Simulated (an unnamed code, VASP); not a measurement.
# One calculation of SnO2, two programs

File INCAR:

```
SYSTEM = SnO2
ALGO     = Normal         ! electronic algorithm
EDIFF    = 1E-6           ! SCF threshold, eV
ENCUT    = 520            ! plane-wave cutoff, eV
GGA      = PE             ! functional
ISIF     = 2              ! what is computed and relaxed
ISMEAR   = 0              ! smearing method
KPAR     = 2            
LASPH    = .TRUE.         ! aspherical terms in the spheres
LCHARG   = .TRUE.         ! write CHGCAR
LREAL    = Auto         
LVHAR    = .TRUE.       
LWAVE    = .FALSE.        ! write WAVECAR
NBANDS   = 107            ! bands
NELM     = 100            ! most SCF steps
PREC     = Accurate       ! precision mode
SIGMA    = 0.02           ! smearing width, eV
```

The input KPOINTS:

```
k-points
0
G
  4 4 4
  0 0 0
```

Contents of POSCAR:

```
SnO2
1.0
    6.7519360000     -0.0206570000     -0.0186450000
   -0.0210720000      6.6204650000     -0.0097330000
   -0.0169910000     -0.0064740000      6.8221360000
Sn O
7 14
Direct
    0.8821873966      0.6541761115      0.7413052492
    0.1150988276      0.1443151572      0.6179731091
    0.6357915473      0.1383494895      0.6005880473
    0.3410856247      0.8763665459      0.0646665836
    0.4410095020      0.4014232669      0.0453933618
    0.8450874216      0.0883304217      0.1104776476
    0.3680946152      0.6305434614      0.5626768660
    0.8775218894      0.1340808953      0.4093678941
    0.8708302796      0.1295628403      0.8000542036
    0.3518696789      0.6314765731      0.8771465423
    0.3050228414      0.1704313379      0.2194539319
    0.3614150186      0.1507608314      0.8432563459
    0.6290838020      0.8892904639      0.0936660770
    0.0498195724      0.8789043997      0.0669224799
    0.3632541617      0.1910036767      0.4242257249
    0.1144590812      0.4491860984      0.6100774043
    0.7236150621      0.3674294804      0.0979445664
    0.6020997851      0.8386823890      0.5956036443
    0.6067862715      0.4385896758      0.6280129488
    0.1395082158      0.8420647185      0.5935318015
    0.3576119193      0.6163577451      0.2584984240
```

Input for the unnamed code:

```yaml
crystal:
  lattice:
    - [6.751936, -0.020657, -0.018645]
    - [-0.021072, 6.620465, -0.009733]
    - [-0.016991, -0.006474, 6.822136]
  atoms:
    - { symbol: Sn, position: [0.8821873966, 0.6541761115, 0.7413052492] }
    - { symbol: Sn, position: [0.1150988276, 0.1443151572, 0.6179731091] }
    - { symbol: Sn, position: [0.6357915473, 0.1383494895, 0.6005880473] }
    - { symbol: Sn, position: [0.3410856247, 0.8763665459, 0.0646665836] }
    - { symbol: Sn, position: [0.441009502, 0.4014232669, 0.0453933618] }
    - { symbol: Sn, position: [0.8450874216, 0.0883304217, 0.1104776476] }
    - { symbol: Sn, position: [0.3680946152, 0.6305434614, 0.562676866] }
    - { symbol: O, position: [0.8775218894, 0.1340808953, 0.4093678941] }
    - { symbol: O, position: [0.8708302796, 0.1295628403, 0.8000542036] }
    - { symbol: O, position: [0.3518696789, 0.6314765731, 0.8771465423] }
    - { symbol: O, position: [0.3050228414, 0.1704313379, 0.2194539319] }
    - { symbol: O, position: [0.3614150186, 0.1507608314, 0.8432563459] }
    - { symbol: O, position: [0.629083802, 0.8892904639, 0.093666077] }
    - { symbol: O, position: [0.0498195724, 0.8789043997, 0.0669224799] }
    - { symbol: O, position: [0.3632541617, 0.1910036767, 0.4242257249] }
    - { symbol: O, position: [0.1144590812, 0.4491860984, 0.6100774043] }
    - { symbol: O, position: [0.7236150621, 0.3674294804, 0.0979445664] }
    - { symbol: O, position: [0.6020997851, 0.838682389, 0.5956036443] }
    - { symbol: O, position: [0.6067862715, 0.4385896758, 0.6280129488] }
    - { symbol: O, position: [0.1395082158, 0.8420647185, 0.5935318015] }
    - { symbol: O, position: [0.3576119193, 0.6163577451, 0.258498424] }
basis:
  ecutwfc: 420
kpoints:
  mp_grid: { grid: [4, 4, 4] }
hamiltonian:
  xc: pbe
scf:
  occupations: { method: gaussian, width: 0.02 }
  n_extra_bands: 10
output:
  forces: true
  stress: true
  eigenvalues: true
  populations: true
  dos:
    method: { smearing: { sigma: 0.1, scheme: gaussian } }
    projected: true
    de: 0.02
  write_density: true
  write_potential: true
  elf: true
  volumetric_format: npy
```

Alike in both runs: task single point; functional PBE; k mesh 4 × 4 × 4; occupations gaussian, width 0.02 eV; no spin polarisation.

```csv
,VASP,unnamed code
version,VASP 6.6.1,unnamed code
potentials or method,"VASP PAW PBE potentials, release 64 (Sn_d, O)","scalar-relativistic, plane waves, PAW"
plane-wave cutoff (eV),520,420
valence electrons in the cell,182,182
```

```csv
,VASP,unnamed code,unnamed code less VASP
gap on the k mesh at the Fermi level (eV),1.02,1.03,+0.014
least direct gap on the mesh (eV),1.24,1.27,+0.034
rms of the force components (eV/Å),0.043,0.043,+0.0001
```

Atom by atom the forces differ by 0.036 eV/Å (rms over components).

Cost of the runs:

- unnamed code: 144 s of wall time on 2 threads of an Intel Xeon at 2.5 GHz (Skylake/Cascade Lake), started by `dft run input.yaml --threads 2 --pin off --max-ram 5120MiB --backend cpu --events-out ev --progress --plain --runs-dir out`.

Each run was timed once on a shared host, so it is rough. A run may also have computed things that aren't shown. The unnamed code was a development build. These times show the scale of the cost.
